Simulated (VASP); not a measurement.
Write the native input for VASP 6.6.1 that does the following.

| Property | Result |
| --- | --- |
| Task | relaxation of cell and atoms |
| Functional | r2SCAN |
| Dispersion | D3(BJ) |
| Potentials or basis | VASP PAW PBE potentials, release 64 (Bi_d, C) |
| Cutoff | 660 eV |
| k mesh | 6 × 6 × 6 |
| Occupations | tetrahedron |
| Spin | no spin polarisation |
| Dipole correction | no |
| Further INCAR settings | ALGO = Normal; EDIFF = 1e-07; IBRION = 2; EDIFFG = -0.01; NSW = 60; ISIF = 3 |

BiC:

```
Bi C
1.0
     0.00000    2.78392    2.78392
     2.78392    0.00000    2.78392
     2.78392    2.78392    0.00000
Bi C
1 1
Cartesian
  0.0000 0.0000 0.0000
  2.7839 2.7839 2.7839
```

One way to write it, as run:

POSCAR

```
BiC
1.0
    0.0000000000      2.7839160000      2.7839160000
    2.7839160000      0.0000000000      2.7839160000
    2.7839160000      2.7839160000      0.0000000000
Bi C
1 1
Direct
    0.0000000000      0.0000000000      0.0000000000
    0.5000000000      0.5000000000      0.5000000000
```

INCAR.step1

```
  PREC = Accurate
  ENCUT = 660
  ISMEAR = -4
  SIGMA = 0.1
  LREAL = F
  LASPH = T
  NELM = 120
  GGA = PE
  ALGO = Normal
  EDIFF = 1E-5
  LWAVE = T
  LCHARG = F
  GGA_COMPAT = F
  IBRION = 2
  ISIF = 3
  EDIFFG = -0.005
  NELMIN = 4
  NSW = 100
```

INCAR.step2

```
  PREC = Accurate
  ENCUT = 660
  EDIFF = 1E-7
  ISMEAR = -4
  SIGMA = 0.1
  LREAL = F
  LASPH = T
  NELM = 120
  ALGO = Normal
  ISIF = 3
  LWAVE = F
  LCHARG = F
  METAGGA = R2SCAN
  LMIXTAU = T
  IVDW = 12
  VDW_S6 = 1.0
  VDW_S8 = 0.78981345
  VDW_A1 = 0.49484001
  VDW_A2 = 5.73083694
  IBRION = 2
  NSW = 60
  EDIFFG = -0.01
  ISTART = 1
  GGA_COMPAT = F
  NELMIN = 4
```

KPOINTS

```
Automatic mesh
0
Gamma
  6 6 6
```

Potentials or basis: VASP PAW PBE potentials, release 64 (Bi_d, C).

Launch:

```bash
$ cat potpaw_PBE.64/Bi_d/POTCAR potpaw_PBE.64/C/POTCAR > POTCAR
$ cp INCAR.step1 INCAR
$ mpirun -np 1 vasp_std > vasp.out
$ cp INCAR.step2 INCAR
$ mpirun -np 1 vasp_std > vasp.out
```

Results of the run:

The relaxed volume is 16.46 Å³/atom and the relaxed cell is a = 3.597 Å, b = 3.597 Å, c = 3.597 Å, α = 60.00°, β = 60.00°, γ = 60.00°. The space group after relaxing (to 0.1 Å) is Fm-3m (No. 225). The energy gained by relaxing is 352.8 meV/atom. The ionic steps are 3. The pressure after relaxing is 0.0 GPa and the band gap on the k mesh is zero (an odd number of electrons rules out a gap without spin polarisation). The dispersion energy per atom is -0.182 eV.

Caveat: the volume moved by over 15 % at a fixed basis, so the end points are rough; the PAW data sets were made with another functional, which shifts forces and pressure a little; spin-orbit coupling is left out, which moves the levels of the heavy elements; an odd number of electrons without spin polarisation forces a metal; a magnetic or distorted state may lie lower; tetrahedron occupations give inexact forces and stress in metals.

Wall time 3.8 min on 1 thread of Intel(R) Xeon(R) Processor (Emerald Rapids), with other jobs on the host, peak memory 0.24 GiB.
